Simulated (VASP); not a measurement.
Set up this calculation in VASP 6.6.1, as the native input.

```
Task                   : single point
Functional             : PBEsol
Potentials or basis    : VASP PAW PBE potentials, release 64 (V_sv)
Cutoff                 : 500 eV
k mesh                 : 24 × 24 × 24
Occupations            : fermi-dirac, width 0.1 eV
Spin                   : no spin polarisation
Dipole correction      : no
Further INCAR settings : ALGO = Normal; EDIFF = 1e-06; NBANDS = 12
```

The structure of V lies in POSCAR:

```
V
1.0
   -1.4800450333      1.4800450333      1.4800450333
    1.4800450333     -1.4800450333      1.4800450333
    1.4800450333      1.4800450333     -1.4800450333
V
1
Direct
    0.0000000000      0.0000000000      0.0000000000
```

The input as run:

INCAR

```
ALGO = Normal
EDIFF = 1E-6
ENCUT = 500
GGA = PS
GGA_COMPAT = F
ISIF = 2
ISMEAR = -1
LASPH = T
LCHARG = T
LELF = T
LREAL = F
LVHAR = T
LWAVE = F
NBANDS = 12
NELM = 120
PREC = Accurate
SIGMA = 0.1
```

KPOINTS

```
k-points
0
Gamma
  24 24 24
```

Potentials or basis: VASP PAW PBE potentials, release 64 (V_sv).

Command:

```console
$ cat potpaw_PBE.64/V_sv/POTCAR > POTCAR
$ mpirun -np 1 vasp_std > vasp.out
```

Results of the run:

The pressure is 0.1 GPa. The band gap on the k mesh is zero (an odd number of electrons rules out a gap without spin polarisation).

Caveat: the PAW data sets were made with another functional, which shifts forces and pressure a little.

Run time: 44 s on 1 thread of Intel Xeon 8481C (shared host), peak memory 0.18 GiB.
